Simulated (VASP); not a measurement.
# As (P6_3mc) in VASP: notebook

The runs below take As through single point, relaxation of cell and atoms, with PBE.

Everything below comes from runs of VASP 6.6.1. Logs are shortened: lines on timing, memory, paths and dates and some standing lists are left out, and cuts for length are marked.

## (1) The cell of the first run

It takes space group P6_3mc (No. 186, hexagonal). The conventional cell has a = 3.614 Å, b = 3.614 Å, c = 10.640 Å, α = 90.00°, β = 90.00°, γ = 120.00°. As (site symmetry 3m) has 3 As at 2.51 Å within 3.3 Å. As (site symmetry 3m) has 3 As at 2.51 Å within 3.3 Å.

## (2) Single point, PBE

The input, INCAR:

```
PREC = Accurate
ENCUT = 520
EDIFF = 1E-6
ISMEAR = 0
SIGMA = 0.1
LREAL = F
LASPH = T
NELM = 100
ALGO = Normal
ISIF = 2
LWAVE = F
LCHARG = T
GGA = PE
LELF = T
LVHAR = T
NBANDS = 18
```

The input, KPOINTS:

```
Automatic mesh
0
Gamma
  15 15 6
```

The input, POSCAR:

```
As
1.0
    3.6143957408      0.0000000000      0.0000000000
   -1.8071978704      3.1301585308      0.0000000000
    0.0000000000      0.0000000000     10.6399821304
As
4
Direct
    0.0000000000      0.0000000000      0.9372612293
    0.0000000000      0.0000000000      0.4372612293
    0.3333333333      0.6666666667      0.0677387707
    0.6666666667      0.3333333333      0.5677387707
```

Potentials or basis: VASP PAW PBE potentials, release 64 (As).

Launch:

```sh
cat potpaw_PBE.64/As/POTCAR > POTCAR
mpirun -np 1 vasp_std > vasp.out
```

OUTCAR:

```text
PREC = Accurate
   ENCUT = 520
   EDIFF = 1E-6
   ISMEAR = 0
   LREAL = F
   LASPH = T
   NELM = 100
   ISIF = 2
   GGA = PE

 ion  position               nearest neighbor table
   1  0.000  0.000  0.937-   3 2.51   3 2.51   3 2.51
   2  0.000  0.000  0.437-   4 2.51   4 2.51   4 2.51
   3  0.333  0.667  0.068-   1 2.51   1 2.51   1 2.51
   4  0.667  0.333  0.568-   2 2.51   2 2.51   2 2.51

  LATTYP: Found a hexagonal cell.
 ALAT       =     3.6143957408
 C/A-ratio  =     2.9437789588

  Lattice vectors:

 A1 = (   3.6143957408,   0.0000000000,   0.0000000000)
 A2 = (  -1.8071978704,   3.1301585308,   0.0000000000)
 A3 = (   0.0000000000,   0.0000000000,  10.6399821304)

Analysis of symmetry for initial positions (statically):
=====================================================================
 Subroutine PRICEL returns:
 Original cell was already a primitive cell.

 Routine SETGRP: Setting up the symmetry group for a
 hexagonal supercell.

 Subroutine GETGRP returns: Found 12 space group operations
 (whereof  6 operations were pure point group operations)
 out of a pool of 24 trial point group operations.

The static configuration has the point symmetry C_3v.
 The point group associated with its full space group is C_6v.

Analysis of symmetry for dynamics (positions and initial velocities):
=====================================================================
 Subroutine PRICEL returns:
 Original cell was already a primitive cell.

 Routine SETGRP: Setting up the symmetry group for a
 hexagonal supercell.

 Subroutine GETGRP returns: Found 12 space group operations
 (whereof  6 operations were pure point group operations)
 out of a pool of 24 trial point group operations.

The dynamic configuration has the point symmetry C_3v.
 The point group associated with its full space group is C_6v.

 Subroutine INISYM returns: Found 12 space group operations
 (whereof  6 operations are pure point group operations),
 and found     1 'primitive' translations

----------------------------------------------------------------------------------------

                                     Primitive cell

  volume of cell :     120.3768
[... 77 lines left out ...]
   total plane-waves  NPLWV =  62720
   dimension x,y,z NGX =    28 NGY =   28 NGZ =   80
   dimension x,y,z NGXF=    56 NGYF=   56 NGZF=  160
   ions per type =               4
   NGX,Y,Z   is equivalent  to a cutoff of  12.88, 12.88, 12.50 a.u.
   NGXF,Y,Z  is equivalent  to a cutoff of  25.76, 25.76, 25.00 a.u.
 SYSTEM =  unknown system
   PREC   = accura    normal or accurate (medium, high low for compatibility)
   ISTART =      0    job   : 0-new  1-cont  2-samecut
   ICHARG =      2    charge: 1-file 2-atom 10-const
   ISPIN  =      1    spin polarized calculation?
   LNONCOLLINEAR =      F non collinear calculations
   LSORBIT =      F    spin-orbit coupling
   LASPH  =      T    aspherical Exc in radial PAW
   ENCUT  =  520.0 eV  38.22 Ry    6.18 a.u.   6.72  6.72 19.78*2*pi/ulx,y,z
   NELM   =    100;   NELMIN=  2; NELMDL= -5     # of ELM steps
   EDIFF  = 0.1E-05   stopping-criterion for ELM
   LREAL  =      F    real-space projection
[... 7 lines left out ...]
   TEBEG  =    0.0;   TEEND  =   0.0 temperature during run
   PSTRESS=    0.0 pullay stress
   NELECT =      20.0000    total number of electrons
   NUPDOWN=      -1.0000    fix difference up-down
   EMIN   =  10.00;   EMAX   =-10.00  energy-range for DOS
   EFERMI =   0.00;   METHOD = LEGACY
   ISMEAR =     0;   SIGMA  =   0.10  broadening in eV -4-tet -1-fermi 0-gaus
   EFERMI_NEDOS =   21; number of points for ismear=-14 and -15
   IALGO  =     38    algorithm
   IMIX   =      4    mixing-type and parameters
     AMIX     =   0.40;   BMIX     =  1.00
     AMIX_MAG =   1.60;   BMIX_MAG =  1.00
  volume/ion in A,a.u.               =      30.09       203.09
  Fermi-wavevector in a.u.,A,eV,Ry     =   0.899989  1.700733 11.020449  0.809980
  Thomas-Fermi vector in A             =   2.022891
   LORBIT       =      0    0 simple, 1 ext, 2 COOP (PROOUT), +10 PAW based schemes
   GGA     = PE    functional components
   LHFCALC =     F    Hartree Fock is set to
   AEXX    =    0.0000 exact exchange contribution
   IVDW    =     0    specifies the selected vdW correction
   LEPSILON=     F    determine dielectric tensor
   LRPA    =     F    only Hartree local field effects (RPA)
 non-spin polarized calculation
 Gauss-broadening in eV      SIGMA  =   0.10
  energy-cutoff  :      520.00
  volume of cell :      120.38
 maximum number of plane-waves:      3272
 NGX is ok and might be reduce to    28

 number of electron      20.0000001 magnetization

 Free energy of the ion-electron system (eV)
  ---------------------------------------------------
  ext. energy  EPLUGINS =         0.00000000
  ---------------------------------------------------
  free energy    TOTEN  =       -18.67977411 eV

  energy without entropy =      -18.67977410  energy(sigma->0) =      -18.67977411

 E-fermi :   2.5047     XC(G=0):  -8.1673

 val. band max:        2.1749228762   @ k =   0.0000   0.0000   0.0000
 cond. band min:       2.8383803578   @ k =   0.3333  -0.0000   0.0000
 fundamental gap:      0.6634574816
 Fermi energy:         2.5047496300

 k-point     1 :       0.0000    0.0000    0.0000
  band No.  band energies     occupation
      1     -11.8309      2.00000
      2     -11.7771      2.00000
      3      -5.7290      2.00000
      4      -5.2650      2.00000
      5       0.3364      2.00000
      6       1.5915      2.00000
[... 481 lines left out ...]
      5      -2.2926      2.00000
      6      -2.2797      2.00000
[... 10 lines left out ...]
     17       8.8358      0.00000
     18       8.8461      0.00000

 [... further k-points ...]
[... 5 lines left out ...]
  --------------------------------------------------------------------------------------
  -------------------------------------------------------------------------------------
  Total        0.1481416      0.1481416      0.2651062     -0.0000000      0.0000000      0.0000000
  in kB        1.9717177      1.9717177      3.5284792     -0.0000000      0.0000000      0.0000000
  external PRESSURE =       2.4906382 kB  Pullay stress =       0.0000000 kB

 VOLUME and BASIS-vectors are now :
 -----------------------------------------------------------------------------
  energy-cutoff  :      520.00
  volume of cell :      120.38
      direct lattice vectors                 reciprocal lattice vectors
     3.614395741  0.000000000  0.000000000     0.276671419  0.159736318  0.000000000
    -1.807197870  3.130158531  0.000000000     0.000000000  0.319472637  0.000000000
     0.000000000  0.000000000 10.639982130     0.000000000  0.000000000  0.093985120

 POSITION                                       TOTAL-FORCE (eV/Angst)
 -----------------------------------------------------------------------------------
      0.00000      0.00000      9.97244         0.000000      0.000000     -0.087088
      0.00000      0.00000      4.65245         0.000000      0.000000     -0.087088
     -0.00000      2.08677      0.72074        -0.000000     -0.000000      0.087088
      1.80720      1.04339      6.04073         0.000000      0.000000      0.087088
 -----------------------------------------------------------------------------------
    total drift:                               -0.000000     -0.000000     -0.000008

  FREE ENERGIE OF THE ION-ELECTRON SYSTEM (eV)
  ---------------------------------------------------
  free  energy   TOTEN  =       -18.6797741102 eV

  energy  without entropy=      -18.6797741026  energy(sigma->0) =      -18.67977411
```

OSZICAR:

```text
N       E                     dE             d eps       ncg     rms          rms(c)
DAV:   1     0.737038894282E+02    0.73704E+02   -0.73591E+03  3888   0.884E+02
DAV:   2    -0.130228847933E+02   -0.86727E+02   -0.82690E+02  5268   0.140E+02
DAV:   3    -0.187202690820E+02   -0.56974E+01   -0.56641E+01  4940   0.381E+01
DAV:   4    -0.187809191994E+02   -0.60650E-01   -0.60609E-01  4460   0.453E+00
DAV:   5    -0.187814871317E+02   -0.56793E-03   -0.56791E-03  4612   0.447E-01    0.461E+00
DAV:   6    -0.187128602222E+02    0.68627E-01   -0.33751E-02  4188   0.869E-01    0.275E+00
DAV:   7    -0.186783094535E+02    0.34551E-01   -0.69622E-02  4110   0.129E+00    0.157E-01
DAV:   8    -0.186795461045E+02   -0.12367E-02   -0.26497E-03  4238   0.249E-01    0.455E-02
DAV:   9    -0.186797477878E+02   -0.20168E-03   -0.21094E-04  4364   0.828E-02    0.229E-02
DAV:  10    -0.186797688763E+02   -0.21088E-04   -0.36250E-05  4254   0.300E-02    0.416E-03
DAV:  11    -0.186797729842E+02   -0.41079E-05   -0.47718E-06  4386   0.107E-02    0.184E-03
DAV:  12    -0.186797740322E+02   -0.10480E-05   -0.18553E-06  3938   0.688E-03    0.486E-04
DAV:  13    -0.186797741102E+02   -0.78055E-07   -0.40131E-08  2310   0.122E-03
   1 F= -.18679774E+02 E0= -.18679774E+02  d E =-.768393E-08
```

stdout:

```text
POSCAR found type information on POSCAR As
 POSCAR found :  1 types and       4 ions
 scaLAPACK will be used
 LDA part: xc-table for (Slater+PW92), standard interpolation
 POSCAR, INCAR and KPOINTS ok, starting setup
 FFT: planning ... GRIDC
 FFT: planning ... GRID_SOFT
 FFT: planning ... GRID
 WAVECAR not read
 entering main loop
```

Run time: 3.4 min. Hardware: 1 thread of Intel Xeon Platinum 8488C (Sapphire Rapids), shared host; peak memory 0.34 GiB.

Results:

```yaml
Free_energy: -18.6798 eV
Pressure: 0.2 GPa
Largest_force: 0.087 eV/Å
Band_gap_on_the_k_mesh: 0.66 eV (least direct gap 1.06 eV)
```

Forces in eV/Å, atoms in the order of the input:
```
As   0.000  0.000 -0.087
As   0.000  0.000 -0.087
As   0.000  0.000  0.087
As   0.000  0.000  0.087
```

Levels at points of the mesh, in eV from the valence-band top:
```
           k point  band 7  band 8  band 9  band 10  band 11  band 12  band 13  band 14
(0.00, 0.00, 0.00)   -0.58   -0.56   -0.56     0.00     1.06     1.74     2.91     2.91
(0.00, 0.00, 0.50)   -0.57   -0.57   -0.57    -0.57     1.56     1.56     2.94     2.94
```

Caveat: this functional lacks dispersion, which binds layers or chains, so the pressure and a relaxed spacing across them are unreliable. A k mesh can miss the band edges.

[end of part 1 of 2]

The gap in the log of VASP goes by the Fermi energy; the results here count the filled bands.